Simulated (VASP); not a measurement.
# Au (Cmcm) in VASP: single point with r2SCAN

Aim: the single point of Au with r2SCAN.

Program: VASP 6.6.1. These are calculated values, not measurements. Logs are shortened: lines on timing, memory, paths and dates and some standing lists are left out, and cuts for length are marked.

### Step 1. The cell of the first run

It takes space group Cmcm (No. 63, orthorhombic). Conventional cell: a = 4.632 Å, b = 3.275 Å, c = 4.632 Å, α = 90.00°, β = 90.00°, γ = 90.00°. Au (site symmetry m2m) has 14 Au at 2.64 to 3.30 Å within 3.5 Å.

### Step 2. Single point, r2SCAN (atoms displaced along a vibrational mode)

Contents of POSCAR:

```
Au
1.0
   -1.6376879824      1.6376879824      1.6376879824
    1.6376879824     -1.6376879824      1.6376879824
    3.2753759647      3.2753759647      0.0000000000
Au
2
Direct
   -0.0572453367     -0.0572453367      0.0000000000
    0.5572453367      0.5572453367      0.5000000000
```

Contents of INCAR.step1:

```
  ALGO = Normal
  EDIFF = 1E-4
  ENCUT = 520
  GGA = PE
  ISMEAR = 0
  LASPH = True
  LCHARG = False
  LREAL = False
  LWAVE = True
  NBANDS = 18
  NELM = 80
  PREC = Accurate
  SIGMA = 0.15
```

Contents of INCAR.step2:

```
  ALGO = Normal
  EDIFF = 1E-7
  ENCUT = 520
  ISIF = 2
  ISMEAR = 0
  ISTART = 1
  LASPH = True
  LCHARG = True
  LELF = True
  LMIXTAU = True
  LREAL = False
  LVHAR = True
  LWAVE = False
  METAGGA = R2SCAN
  NBANDS = 18
  NELM = 80
  PREC = Accurate
  SIGMA = 0.15
```

Contents of KPOINTS:

```
k-points
0
Gamma
  22 22 14
```

Potentials or basis: VASP PAW PBE potentials, release 64 (Au).

Launch:

```
cat potpaw_PBE.64/Au/POTCAR > POTCAR
cp INCAR.step1 INCAR
mpirun -np 1 vasp_std > vasp.out
cp INCAR.step2 INCAR
mpirun -np 1 vasp_std > vasp.out
```

OUTCAR:

```text
EDIFF = 1E-7
   ENCUT = 520
   ISIF = 2
   ISMEAR = 0
   ISTART = 1
   LASPH = True
   LREAL = False
   METAGGA = R2SCAN
   NELM = 80
   PREC = Accurate

 ion  position               nearest neighbor table
   1  0.943  0.943  0.000-   2 2.64   2 2.64   2 3.07   2 3.07   2 3.30   2 3.30   2 3.30   2 3.30

   2  0.557  0.557  0.500-   1 2.64   1 2.64   1 3.07   1 3.07   1 3.30   1 3.30   1 3.30   1 3.30

  LATTYP: Found a base centered orthorhombic cell.
 ALAT       =     3.2753759648
 B/A-ratio  =     1.4142135624
 C/A-ratio  =     1.4142135623

  Lattice vectors:

 A1 = (  -1.6376879824,   1.6376879824,   1.6376879824)
 A2 = (   1.6376879824,  -1.6376879824,   1.6376879824)
 A3 = (   3.2753759647,   3.2753759647,   0.0000000000)

Analysis of symmetry for initial positions (statically):
=====================================================================
 Subroutine PRICEL returns:
 Original cell was already a primitive cell.

 Routine SETGRP: Setting up the symmetry group for a
 base centered orthorhombic supercell.

 Subroutine GETGRP returns: Found  8 space group operations
 (whereof  4 operations were pure point group operations)
 out of a pool of  8 trial point group operations.

The static configuration has the point symmetry C_2v.
 The point group associated with its full space group is D_2h.

Analysis of symmetry for dynamics (positions and initial velocities):
=====================================================================
 Subroutine PRICEL returns:
 Original cell was already a primitive cell.

 Routine SETGRP: Setting up the symmetry group for a
 base centered orthorhombic supercell.

 Subroutine GETGRP returns: Found  8 space group operations
 (whereof  4 operations were pure point group operations)
 out of a pool of  8 trial point group operations.

The dynamic configuration has the point symmetry C_2v.
 The point group associated with its full space group is D_2h.

 Subroutine INISYM returns: Found  8 space group operations
 (whereof  4 operations are pure point group operations),
 and found     1 'primitive' translations

----------------------------------------------------------------------------------------

                                     Primitive cell
[... 80 lines left out ...]
   NGXF,Y,Z  is equivalent  to a cutoff of  28.13, 28.13, 25.84 a.u.
 SYSTEM =  unknown system
   PREC   = accura    normal or accurate (medium, high low for compatibility)
   ISTART =      1    job   : 0-new  1-cont  2-samecut
   ICHARG =      0    charge: 1-file 2-atom 10-const
   ISPIN  =      1    spin polarized calculation?
   LNONCOLLINEAR =      F non collinear calculations
   LSORBIT =      F    spin-orbit coupling
   LASPH  =      T    aspherical Exc in radial PAW
   ENCUT  =  520.0 eV  38.22 Ry    6.18 a.u.   5.27  5.27  8.61*2*pi/ulx,y,z
   NELM   =     80;   NELMIN=  2; NELMDL=  0     # of ELM steps
   EDIFF  = 0.1E-06   stopping-criterion for ELM
   LREAL  =      F    real-space projection
   EDIFFG = 0.1E-05   stopping-criterion for IOM
   NSW    =      0    number of steps for IOM
   IBRION =     -1    ionic relax: 0-MD 1-quasi-New 2-CG
   NFREE  =      0    steps in history (QN), initial steepest desc. (CG)
   ISIF   =      2    stress and relaxation
   ISYM   =      2    0-nonsym 1-usesym 2-fastsym
   POTIM  = 0.5000    time-step for ionic-motion
   TEBEG  =    0.0;   TEEND  =   0.0 temperature during run
   PSTRESS=    0.0 pullay stress
   NELECT =      22.0000    total number of electrons
   NUPDOWN=      -1.0000    fix difference up-down
   EMIN   =  10.00;   EMAX   =-10.00  energy-range for DOS
   EFERMI =   0.00;   METHOD = LEGACY
   ISMEAR =     0;   SIGMA  =   0.15  broadening in eV -4-tet -1-fermi 0-gaus
   EFERMI_NEDOS =   21; number of points for ismear=-14 and -15
   IALGO  =     38    algorithm
   IMIX   =      4    mixing-type and parameters
     AMIX     =   0.40;   BMIX     =  1.00
     AMIX_MAG =   1.60;   BMIX_MAG =  1.00
  volume/ion in A,a.u.               =      17.57       118.56
  Fermi-wavevector in a.u.,A,eV,Ry     =   1.400515  2.646590 26.687059  1.961443
  Thomas-Fermi vector in A             =   2.523468
   LORBIT       =      0    0 simple, 1 ext, 2 COOP (PROOUT), +10 PAW based schemes
   METAGGA = R2SCAN    functional components
   LHFCALC =     F    Hartree Fock is set to
   AEXX    =    0.0000 exact exchange contribution
   IVDW    =     0    specifies the selected vdW correction
   LEPSILON=     F    determine dielectric tensor
   LRPA    =     F    only Hartree local field effects (RPA)
 non-spin polarized calculation
 Gauss-broadening in eV      SIGMA  =   0.15
  energy-cutoff  :      520.00
  volume of cell :       35.14
 maximum number of plane-waves:       966
 NGX is ok and might be reduce to    24

 number of electron      21.9999998 magnetization

 Free energy of the ion-electron system (eV)
  ---------------------------------------------------
  ext. energy  EPLUGINS =         0.00000000
  ---------------------------------------------------
  free energy    TOTEN  =      -100.96800122 eV

  energy without entropy =     -100.96181094  energy(sigma->0) =     -100.96490608

 E-fermi :   8.8626     XC(G=0): -13.3848

 val. band max:        8.8521990793   @ k =  -0.2727   0.0455   0.2857
 cond. band min:       8.8639026747   @ k =   0.1818   0.0000   0.2143
 fundamental gap:      0.0117035954
 Fermi energy:         8.8626084811

 k-point     1 :       0.0000    0.0000    0.0000
  band No.  band energies     occupation
      1      -0.9104      2.00000
      2       1.7027      2.00000
      3       2.9050      2.00000
      4       3.5465      2.00000
      5       3.7216      2.00000
      6       4.0423      2.00000
[... 481 lines left out ...]
      5       3.6028      2.00000
      6       4.3650      2.00000
[... 10 lines left out ...]
     17      22.5808      0.00000
     18      25.3830      0.00000

 [... further k-points ...]
[... 5 lines left out ...]
  --------------------------------------------------------------------------------------
  -------------------------------------------------------------------------------------
  Total        1.3778805      1.3778805      0.5330177      1.3870799      0.0000000      0.0000000
  in kB       62.8258909     62.8258909     24.3034941     63.2453503      0.0000000      0.0000000
  external PRESSURE =      49.9850919 kB  Pullay stress =       0.0000000 kB

 VOLUME and BASIS-vectors are now :
 -----------------------------------------------------------------------------
  energy-cutoff  :      520.00
  volume of cell :       35.14
      direct lattice vectors                 reciprocal lattice vectors
    -1.637687982  1.637687982  1.637687982    -0.152654231  0.152654231  0.305308463
     1.637687982 -1.637687982  1.637687982     0.152654231 -0.152654231  0.305308463
     3.275375965  3.275375965  0.000000000     0.152654231  0.152654231  0.000000000

 POSITION                                       TOTAL-FORCE (eV/Angst)
 -----------------------------------------------------------------------------------
      0.00000      0.00000      3.08788         0.000000      0.000000      0.986148
      1.63769      1.63769      1.82519        -0.000000     -0.000000     -0.986148
 -----------------------------------------------------------------------------------
    total drift:                                0.000000      0.000000     -0.000000

  FREE ENERGIE OF THE ION-ELECTRON SYSTEM (eV)
  ---------------------------------------------------
  free  energy   TOTEN  =      -100.9680012241 eV

  energy  without entropy=     -100.9618109371  energy(sigma->0) =     -100.96490608
```

OUTCAR.step1:

```text
EDIFF = 1E-4
   ENCUT = 520
   GGA = PE
   ISMEAR = 0
   LASPH = True
[... 730 lines left out ...]
 -----------------------------------------------------------------------------------
      0.00000      0.00000      3.08788        -0.000000     -0.000000      1.059033
      1.63769      1.63769      1.82519         0.000000      0.000000     -1.059033
 -----------------------------------------------------------------------------------
    total drift:                                0.000000      0.000000     -0.000000

  FREE ENERGIE OF THE ION-ELECTRON SYSTEM (eV)
  ---------------------------------------------------
  free  energy   TOTEN  =        -6.1952163050 eV

  energy  without entropy=       -6.1888546887  energy(sigma->0) =       -6.19203550
```

OSZICAR.step1:

```text
N       E                     dE             d eps       ncg     rms          rms(c)
DAV:   1     0.124951222519E+03    0.12495E+03   -0.11492E+04 38576   0.117E+03
DAV:   2    -0.460758997465E+01   -0.12956E+03   -0.12356E+03 40838   0.261E+02
DAV:   3    -0.672940884679E+01   -0.21218E+01   -0.21111E+01 44600   0.339E+01
DAV:   4    -0.673917869711E+01   -0.97699E-02   -0.97689E-02 41314   0.246E+00
DAV:   5    -0.673927092549E+01   -0.92228E-04   -0.92228E-04 41600   0.252E-01    0.125E+01
DAV:   6    -0.623543077962E+01    0.50384E+00   -0.10115E+00 39276   0.889E+00    0.807E+00
DAV:   7    -0.619951736312E+01    0.35913E-01   -0.10898E-01 41352   0.289E+00    0.340E+00
DAV:   8    -0.619525472277E+01    0.42626E-02   -0.87216E-03 40036   0.749E-01    0.339E-01
DAV:   9    -0.619521630504E+01    0.38418E-04   -0.61256E-05 25112   0.623E-02
   1 F= -.61952163E+01 E0= -.61920355E+01  d E =-.636162E-02
```

It took 22 min on 1 thread of AMD EPYC 9R45 (Zen 5), shared host; peak memory 0.58 GiB.

What came out:

| Item | Value |
| --- | --- |
| Free energy | -100.9680 eV |
| Pressure | 5.0 GPa |
| Largest force | 0.986 eV/Å |
| Band gap on the k mesh | zero (bands 11 and 12 overlap by 6.71 eV) |

Forces in eV/Å, atoms in the order of the input:
```
Au   0.000  0.000  0.986
Au   0.000  0.000 -0.986
```

Stress tensor (GPa, compression positive):
```
6.28 6.32 0.00
6.32 6.28 0.00
0.00 0.00 2.43
```

Caveat: the cell differs from its parent crystal (atoms displaced along a vibrational mode); the cell stands under pressure; the PAW data sets were made with another functional, which shifts forces and pressure a little; spin-orbit coupling is left out, which moves the levels of the heavy elements.
